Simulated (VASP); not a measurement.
Set up this calculation in VASP 6.6.1, as the native input.

* Task: single point
* Functional: PBE
* Potentials or basis: VASP PAW PBE potentials, release 64 (K_sv, Na_pv, H, Cl)
* Cutoff: 500 eV
* k mesh: 4 × 4 × 3
* Occupations: gaussian, width 0.15 eV
* Spin: no spin polarisation
* Dipole correction: no
* Further INCAR settings: ALGO = Normal; EDIFF = 1e-06; NBANDS = 20

The structure of KNaHCl lies in POSCAR:

```
KNaHCl
1.0
    3.9694305083     -0.0000000025      0.0000000000
   -1.9847152520      3.4376276600      0.0000000000
    0.0000000000      0.0000000000      6.9210698577
K Na H Cl
1 1 1 1
Direct
    0.6666666667      0.3333333333      0.3356388977
    0.3333333333      0.6666666667     -0.1171481434
    0.0000000000      0.0000000000      1.1009909708
    0.0000000000      0.0000000000      0.6368182948
```

The cell was built from a structure type or drawn by symmetry, and may not be a known phase.

These files were run (other wordings do the same):

INCAR

```
SYSTEM = KNaHCl
PREC = Accurate
ENCUT = 500
EDIFF = 1E-6
ISMEAR = 0
SIGMA = 0.15
LREAL = .FALSE.
LASPH = .TRUE.
NELM = 120
ALGO = Normal
ISIF = 2
LWAVE = .FALSE.
LCHARG = .FALSE.
GGA = PE
NBANDS = 20
GGA_COMPAT = .FALSE.
```

KPOINTS

```
Automatic mesh
0
G
  4 4 3
  0 0 0
```

Potentials or basis: VASP PAW PBE potentials, release 64 (K_sv, Na_pv, H, Cl).

Launch:

```sh
$ cat potpaw_PBE.64/K_sv/POTCAR potpaw_PBE.64/Na_pv/POTCAR potpaw_PBE.64/H/POTCAR potpaw_PBE.64/Cl/POTCAR > POTCAR
$ mpirun -np 1 vasp_std > vasp.out
```

Results of the run:

The pressure is 0.0 GPa, the largest force is 0.049 eV/Å and the band gap on the k mesh is 3.80 eV (least direct gap 3.82 eV).

Caveat: the k points lie up to 0.46 Å⁻¹ apart; an odd mesh through Γ misses points on the zone boundary, where band edges can lie.

Wall time 36 s on 1 thread of Intel Xeon 8259CL (shared host), peak memory 0.21 GiB.
